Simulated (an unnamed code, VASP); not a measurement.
## Two plane-wave programs on MoSeS

```xyz
3
Lattice="3.1813 0.0000 0.0000 -1.5907 2.7551 0.0000 0.0000 0.0000 30.2000" Properties=species:S:1:pos:R:3 pbc="T T T"
S     1.5907    0.9184    7.0008
Mo    0.0000    1.8367    8.5196
Se    1.5907    0.9184   10.2096
```

Alike in both runs: functional LDA; k mesh 12 × 12 × 1; occupations gaussian, width 0.03 eV; no spin polarisation.

The unnamed code relaxed the structure, and its values are those at the end. VASP's run is a single point on that final structure, the one shown.

|  | VASP | unnamed code |
| --- | --- | --- |
| version | VASP 6.6.1 | unnamed code |
| potentials or method | VASP PAW LDA potentials, release 64 (S, Mo_sv, Se), cutoff 400 eV | scalar-relativistic, plane waves, PAW |
| valence electrons in the cell | 26 | 36 |

```tsv
	VASP	unnamed code	unnamed code less VASP
gap on the k mesh at the Fermi level (eV)	1.76	1.76	-0.004
least direct gap on the mesh (eV)	1.76	1.76	-0.004
rms of the force components (eV/Å)	0.034	0.000	-0.0339
```

LDA's correlation is that of Perdew and Zunger in VASP and of Perdew and Wang (1992) in the unnamed code. VASP's potentials hold 26 valence electrons a cell and the unnamed code's 36, so a difference there can come from the potentials and not from the codes. The unnamed code's warnings: slab cell height set, structure snapped to symmetry, xc potential rough in thin density.

Run times:

- unnamed code: 45 s of wall time on 2 threads of an Arm Neoverse V2, started by `dft run input.yaml --threads 2 --pin off --max-ram 5120MiB --backend cpu --events-out ev --progress --plain --runs-dir out`.

Each run was timed once on a host shared with other jobs, which can slow it. The unnamed code's time covers its whole relaxation, of 6 steps. The unnamed code was a development build.
